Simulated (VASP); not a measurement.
# Mo4Rh11 (a cell with a defect) in VASP: single point with LDA

Aim: the single point of Mo4Rh11 (a cell with a defect) with LDA.

Everything below comes from runs of VASP 6.6.1. Logs are shortened: lines on timing, memory, paths and dates and some standing lists are left out, and cuts for length are marked.

## Step 1: The cell of the first run

The cell holds a defect, 15 atoms: a = 5.542 Å, b = 5.542 Å, c = 8.837 Å, α = 90.00°, β = 90.00°, γ = 60.00°.

## Step 2: Single point, LDA

INCAR

```
SYSTEM = Mo4Rh11
PREC = Accurate
ENCUT = 520
EDIFF = 1E-6
ISMEAR = 0
SIGMA = 0.1
LREAL = Auto
LASPH = .TRUE.
NELM = 60
ALGO = Normal
ISIF = 2
LWAVE = .FALSE.
LCHARG = .FALSE.
GGA = CA
NBANDS = 124
```

KPOINTS

```
regular mesh
0
G
  3 3 2
  0 0 0
```

POSCAR

```
Mo4Rh11
1.0
    2.7709730000      4.7994610000      0.0000000000
   -2.7709730000      4.7994610000      0.0000000000
    0.0000000000      0.0000000000      8.8370480000
Mo Rh
4 11
Direct
    0.3542093791      0.3238817649      0.1296836908
    0.6710626574      0.6911736437      0.3752952343
    0.3221801230      0.3275201245      0.6276662750
    0.6721415525      0.6510493225      0.8749626572
    0.8317502256      0.8312836025      0.1191792780
    0.1534824478      0.6757960900      0.3763870016
    0.3380591016      0.8275261589      0.1291836369
    0.1739794635      0.1609883589      0.3709627921
    0.8254703402      0.3334622983      0.1264477685
    0.8319819117      0.8158933392      0.6296895751
    0.1809367269      0.6595895322      0.8772003954
    0.3210029851      0.8444137148      0.6217858045
    0.1762432113      0.1672434844      0.8799541431
    0.7812654301      0.3300333178      0.5896830027
    0.6777602728      0.1654792076      0.8708754326
```

Potentials or basis: VASP PAW LDA potentials, release 64 (Mo_sv, Rh_pv).

The run is started by

```
$ cat potpaw_LDA.64/Mo_sv/POTCAR potpaw_LDA.64/Rh_pv/POTCAR > POTCAR
$ mpirun -np 1 vasp_std > vasp.out
```

OUTCAR:

```text
SYSTEM = Mo4Rh11
   PREC = Accurate
   ENCUT = 520
   EDIFF = 1E-6
   ISMEAR = 0
   LREAL = Auto
   LASPH = .TRUE.
   NELM = 60
   ISIF = 2
   GGA = CA

 ion  position               nearest neighbor table
   1  0.354  0.324  0.130-   9 2.64   5 2.69   8 2.69  13 2.73   7 2.75  11 2.75   6 2.76  15 2.76
                             7 2.80   5 2.86   9 2.90
   2  0.671  0.691  0.375-  14 2.60   6 2.63  10 2.64   8 2.68   5 2.69   7 2.70  12 2.75   9 2.79
                             8 2.87   6 2.91
   3  0.322  0.328  0.628-  14 2.57  13 2.67  12 2.68  10 2.71  11 2.72   8 2.73  15 2.75   6 2.78
                            10 2.83  12 2.86  14 3.01
   4  0.672  0.651  0.875-  10 2.67  15 2.68   9 2.70  11 2.70   5 2.71  13 2.74   7 2.76  12 2.80
                            13 2.81  11 2.84  15 2.87  14 2.97
   5  0.832  0.831  0.119-   2 2.69   1 2.69   4 2.71  11 2.72  15 2.72   7 2.75   6 2.75   9 2.77
                             9 2.78   7 2.80   1 2.86
   6  0.153  0.676  0.376-   2 2.63  12 2.70   7 2.72  10 2.72   8 2.75   5 2.75   1 2.76   3 2.78
                             8 2.80   2 2.91
   7  0.338  0.828  0.129-   8 2.67   2 2.70   6 2.72  11 2.72   9 2.72  13 2.74   1 2.75   5 2.75
                             4 2.76   1 2.80   5 2.80   9 2.82
   8  0.174  0.161  0.371-   7 2.67   2 2.68  12 2.69   1 2.69  14 2.70   3 2.73   9 2.73   6 2.75
                             6 2.80   2 2.87
   9  0.825  0.333  0.126-   1 2.64   4 2.70   7 2.72  15 2.72   8 2.73  13 2.75   5 2.77   5 2.78
                             2 2.79   7 2.82   1 2.90
  10  0.832  0.816  0.630-   2 2.64   4 2.67   3 2.71  15 2.71   6 2.72  14 2.74  11 2.76  12 2.76
                            12 2.79   3 2.83  14 2.87
  11  0.181  0.660  0.877-   4 2.70   5 2.72   7 2.72   3 2.72  13 2.74  12 2.75  15 2.75   1 2.75
                            10 2.76  15 2.80  13 2.80   4 2.84
  12  0.321  0.844  0.622-   3 2.68   8 2.69   6 2.70  14 2.73  11 2.75   2 2.75  10 2.76  13 2.76
                            10 2.79   4 2.80   3 2.86  14 2.87
  13  0.176  0.167  0.880-   3 2.67   1 2.73   4 2.74   7 2.74  11 2.74   9 2.75  12 2.76  15 2.77
                            15 2.78  11 2.80   4 2.81  14 3.20
  14  0.781  0.330  0.590-   3 2.57   2 2.60   8 2.70  12 2.73  10 2.74  15 2.80  10 2.87  12 2.87
                             4 2.97   3 3.01  13 3.20
  15  0.678  0.165  0.871-   4 2.68  10 2.71   5 2.72   9 2.72   3 2.75  11 2.75   1 2.76  13 2.77
                            13 2.78  11 2.80  14 2.80   4 2.87

  LATTYP: Found a hexagonal cell.
 ALAT       =     5.5419416505
 C/A-ratio  =     1.5945761535

  Lattice vectors:

 A1 = (   2.7709730000,  -4.7994610000,   0.0000000000)
 A2 = (   2.7709730000,   4.7994610000,   0.0000000000)
 A3 = (   0.0000000000,   0.0000000000,   8.8370480000)

Analysis of symmetry for initial positions (statically):
=====================================================================
 Subroutine PRICEL returns:
 Original cell was already a primitive cell.

 Routine SETGRP: Setting up the symmetry group for a
 hexagonal supercell.

 Subroutine GETGRP returns: Found  1 space group operations
 (whereof  1 operations were pure point group operations)
 out of a pool of 24 trial point group operations.

The static configuration has the point symmetry C_1 .

Analysis of symmetry for dynamics (positions and initial velocities):
=====================================================================
 Subroutine PRICEL returns:
 Original cell was already a primitive cell.

 Routine SETGRP: Setting up the symmetry group for a
 hexagonal supercell.

 Subroutine GETGRP returns: Found  1 space group operations
 (whereof  1 operations were pure point group operations)
 out of a pool of 24 trial point group operations.

The dynamic configuration has the point symmetry C_1 .

 Subroutine INISYM returns: Found  1 space group operations
 (whereof  1 operations are pure point group operations),
 and found     1 'primitive' translations

----------------------------------------------------------------------------------------

                                     Primitive cell

  volume of cell :     235.0509

  direct lattice vectors                    reciprocal lattice vectors
     2.770973000  4.799461000  0.000000000     0.180442032  0.104178365  0.000000000
    -2.770973000  4.799461000  0.000000000    -0.180442032  0.104178365  0.000000000
[... 62 lines left out ...]
 ===========================================

 Found     10 irreducible k-points:

 Following reciprocal coordinates:
            Coordinates               Weight
  0.000000  0.000000  0.000000      1.000000
  0.333333 -0.000000  0.000000      2.000000
  0.333333  0.333333  0.000000      2.000000
 -0.000000  0.333333  0.000000      2.000000
 -0.333333  0.333333  0.000000      2.000000
  0.000000  0.000000  0.500000      1.000000
  0.333333 -0.000000  0.500000      2.000000
  0.333333  0.333333  0.500000      2.000000
 -0.000000  0.333333  0.500000      2.000000
 -0.333333  0.333333  0.500000      2.000000
   k-points           NKPTS =     10   k-points in BZ     NKDIM =     10   number of bands    NBANDS=    124
   number of dos      NEDOS =    301   number of ions     NIONS =     15
   total plane-waves  NPLWV = 123480
   dimension x,y,z NGX =    42 NGY =   42 NGZ =   70
   dimension x,y,z NGXF=    84 NGYF=   84 NGZF=  140
   ions per type =               4  11
   NGX,Y,Z   is equivalent  to a cutoff of  12.60, 12.60, 13.17 a.u.
   NGXF,Y,Z  is equivalent  to a cutoff of  25.20, 25.20, 26.34 a.u.
 SYSTEM =  Mo4Rh11
   PREC   = accura    normal or accurate (medium, high low for compatibility)
   ISTART =      0    job   : 0-new  1-cont  2-samecut
   ICHARG =      2    charge: 1-file 2-atom 10-const
   ISPIN  =      1    spin polarized calculation?
   LNONCOLLINEAR =      F non collinear calculations
   LSORBIT =      F    spin-orbit coupling
   LASPH  =      T    aspherical Exc in radial PAW
   ENCUT  =  520.0 eV  38.22 Ry    6.18 a.u.  10.30 10.30 16.43*2*pi/ulx,y,z
   NELM   =     60;   NELMIN=  2; NELMDL= -5     # of ELM steps
   EDIFF  = 0.1E-05   stopping-criterion for ELM
   LREAL  =      T    real-space projection
   EDIFFG = 0.1E-04   stopping-criterion for IOM
   NSW    =      0    number of steps for IOM
   IBRION =     -1    ionic relax: 0-MD 1-quasi-New 2-CG
   NFREE  =      0    steps in history (QN), initial steepest desc. (CG)
   ISIF   =      2    stress and relaxation
   ISYM   =      2    0-nonsym 1-usesym 2-fastsym
   POTIM  = 0.5000    time-step for ionic-motion
   TEBEG  =    0.0;   TEEND  =   0.0 temperature during run
   PSTRESS=    0.0 pullay stress
   NELECT =     221.0000    total number of electrons
   NUPDOWN=      -1.0000    fix difference up-down
   EMIN   =  10.00;   EMAX   =-10.00  energy-range for DOS
   EFERMI =   0.00;   METHOD = LEGACY
   ISMEAR =     0;   SIGMA  =   0.10  broadening in eV -4-tet -1-fermi 0-gaus
   EFERMI_NEDOS =   21; number of points for ismear=-14 and -15
   IALGO  =     38    algorithm
   IMIX   =      4    mixing-type and parameters
     AMIX     =   0.40;   BMIX     =  1.00
     AMIX_MAG =   1.60;   BMIX_MAG =  1.00
  volume/ion in A,a.u.               =      15.67       105.75
  Fermi-wavevector in a.u.,A,eV,Ry     =   1.603805  3.030752 34.996782  2.572191
  Thomas-Fermi vector in A             =   2.700410
   LORBIT       =      0    0 simple, 1 ext, 2 COOP (PROOUT), +10 PAW based schemes
   GGA     = CA    functional components
   LHFCALC =     F    Hartree Fock is set to
   AEXX    =    0.0000 exact exchange contribution
   IVDW    =     0    specifies the selected vdW correction
   LEPSILON=     F    determine dielectric tensor
   LRPA    =     F    only Hartree local field effects (RPA)
 non-spin polarized calculation
 Gauss-broadening in eV      SIGMA  =   0.10
  energy-cutoff  :      520.00
  volume of cell :      235.05
 maximum number of plane-waves:      6375
 NGX is ok and might be reduce to    42
   NGX = 21   NGY = 21   NGZ = 33

 number of electron     221.0000005 magnetization

 Free energy of the ion-electron system (eV)
  ---------------------------------------------------
  ext. energy  EPLUGINS =         0.00000000
  ---------------------------------------------------
  free energy    TOTEN  =      -144.06034779 eV

  energy without entropy =     -144.01872035  energy(sigma->0) =     -144.03953407

 E-fermi :  10.4227     XC(G=0): -13.4820

 val. band max:       10.4045627974   @ k =   0.3333  -0.0000   0.0000
 cond. band min:      10.4278073863   @ k =   0.0000   0.0000   0.5000
 fundamental gap:      0.0232445889
 Fermi energy:        10.4226960016

 k-point     1 :       0.0000    0.0000    0.0000
  band No.  band energies     occupation
      1     -50.9089      2.00000
      2     -50.8384      2.00000
      3     -50.8166      2.00000
      4     -50.7839      2.00000
      5     -36.2136      2.00000
      6     -36.2007      2.00000
[... 1239 lines left out ...]
    121      11.3055      0.00000
    122      11.3991      0.00000
 [bands above 122 left out]

------------------------ aborting loop because EDIFF is reached ----------------------------------------

  FORCE on cell =-STRESS in cart. coord.  units (eV):
  Direction    XX          YY          ZZ          XY          YZ          ZX
  --------------------------------------------------------------------------------------
  -------------------------------------------------------------------------------------
  Total      -32.7404809    -31.9266065    -36.3560507     -0.3511224     -0.7586465     -0.0097752
  in kB     -223.1688962   -217.6212852   -247.8137001     -2.3933549     -5.1711614     -0.0666310
  external PRESSURE =    -229.5346272 kB  Pullay stress =       0.0000000 kB

 VOLUME and BASIS-vectors are now :
 -----------------------------------------------------------------------------
  energy-cutoff  :      520.00
  volume of cell :      235.05
      direct lattice vectors                 reciprocal lattice vectors
     2.770973000  4.799461000  0.000000000     0.180442032  0.104178365  0.000000000
    -2.770973000  4.799461000  0.000000000    -0.180442032  0.104178365  0.000000000
     0.000000000  0.000000000  8.837048000     0.000000000  0.000000000  0.113159960

 POSITION                                       TOTAL-FORCE (eV/Angst)
 -----------------------------------------------------------------------------------
      0.08404      3.25447      1.14602        -0.048724     -0.076364     -0.005138
     -0.05573      6.53800      3.31650         0.103147     -0.245186     -0.071369
     -0.01480      3.11821      5.54672         0.145594      0.228269     -0.030757
      0.05845      6.35060      7.73209        -0.065206     -0.021296     -0.104042
      0.00129      7.98167      1.05319        -0.010312     -0.002363     -0.011190
     -1.44732      3.98009      3.32615        -0.031007     -0.024665     -0.079676
     -1.35630      5.59418      1.14160        -0.058179     -0.028894     -0.009585
      0.03600      1.60766      3.27822        -0.130752     -0.167396      0.000727
      1.36334      5.56225      1.11742        -0.024388     -0.045398     -0.070963
      0.04458      7.90891      5.56460        -0.145878      0.091085     -0.119101
     -1.32633      4.03407      7.75186        -0.010831     -0.048371     -0.080345
     -1.45036      5.59337      5.49475         0.040727     -0.090572     -0.103197
      0.02494      1.64855      7.77620        -0.009288     -0.063083     -0.131294
      1.25035      5.33363      5.21106         0.235494      0.607192      0.791091
      1.41952      4.04709      7.69597         0.009603     -0.112957      0.024840
 -----------------------------------------------------------------------------------
    total drift:                                0.000921      0.002052      0.001601

  FREE ENERGIE OF THE ION-ELECTRON SYSTEM (eV)
  ---------------------------------------------------
  free  energy   TOTEN  =      -144.0603477937 eV

  energy  without entropy=     -144.0187203520  energy(sigma->0) =     -144.03953407
```

It took 16 min on 1 thread of Intel Xeon 6975P-C, shared host; peak memory 0.39 GiB.

Results:

```yaml
Free_energy: -144.0603 eV
Pressure: -23.0 GPa
Largest_force: 1.025 eV/Å
```

Forces in eV/Å, atoms in the order of the input:
```
Mo  -0.049 -0.076 -0.005
Mo   0.103 -0.245 -0.071
Mo   0.146  0.228 -0.031
Mo  -0.065 -0.021 -0.104
Rh  -0.010 -0.002 -0.011
Rh  -0.031 -0.025 -0.080
Rh  -0.058 -0.029 -0.010
Rh  -0.131 -0.167  0.001
Rh  -0.024 -0.045 -0.071
Rh  -0.146  0.091 -0.119
Rh  -0.011 -0.048 -0.080
Rh   0.041 -0.091 -0.103
Rh  -0.009 -0.063 -0.131
Rh   0.235  0.607  0.791
Rh   0.010 -0.113  0.025
```

Stress tensor (GPa, compression positive):
```
-22.32  -0.24  -0.01
 -0.24 -21.76  -0.52
 -0.01  -0.52 -24.78
```

Caveat: the k points lie up to 0.44 Å⁻¹ apart.
